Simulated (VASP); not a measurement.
Here is a VASP 6.6.1 calculation.

Contents of INCAR:

```
PREC = Accurate
ENCUT = 400
EDIFF = 1E-6
ISMEAR = 0
SIGMA = 0.03
LREAL = False
LASPH = True
NELM = 120
ALGO = Normal
ISIF = 2
LWAVE = False
LCHARG = False
LDIPOL = True
IDIPOL = 3
DIPOL = 0.5 0.5 0.287
GGA = PE
IVDW = 12
NBANDS = 18
GGA_COMPAT = False
NELMDL = -8
```

File KPOINTS:

```
Automatic mesh
0
Gamma
  12 12 1
```

File POSCAR:

```
PtS2
1.0
    3.5414555886      0.0000000000      0.0000000000
   -1.7707277943      3.0669905061      0.0000000000
    0.0000000000      0.0000000000     28.7200000024
S Pt
2 1
Direct
    0.3333333333      0.6666666667      0.2433204488
    0.6666666667      0.3333333333      0.3297993283
    0.0000000000      0.0000000000      0.2865598886
```

Potentials or basis: VASP PAW PBE potentials, release 64 (S, Pt).

Command:

```sh
$ cat potpaw_PBE.64/S/POTCAR potpaw_PBE.64/Pt/POTCAR > POTCAR
$ mpirun -np 1 vasp_std > vasp.out
```

(1) Estimate the largest force.

(2) What does it give for the band gap on the k mesh?

(3) Predict the dispersion energy per atom.

Results:

(1) 0.039 eV/Å.

(2) 1.83 eV (least direct gap 1.97 eV).

(3) -0.276 eV.

Caveat: spin-orbit coupling is left out, which moves the levels of the heavy elements.

Cost: the PBE+D3(BJ) single point behind this (3 atoms in its input) took 2.1 min of wall time on one MPI rank of Intel Xeon 8481C. The host was shared, so the time is rough.
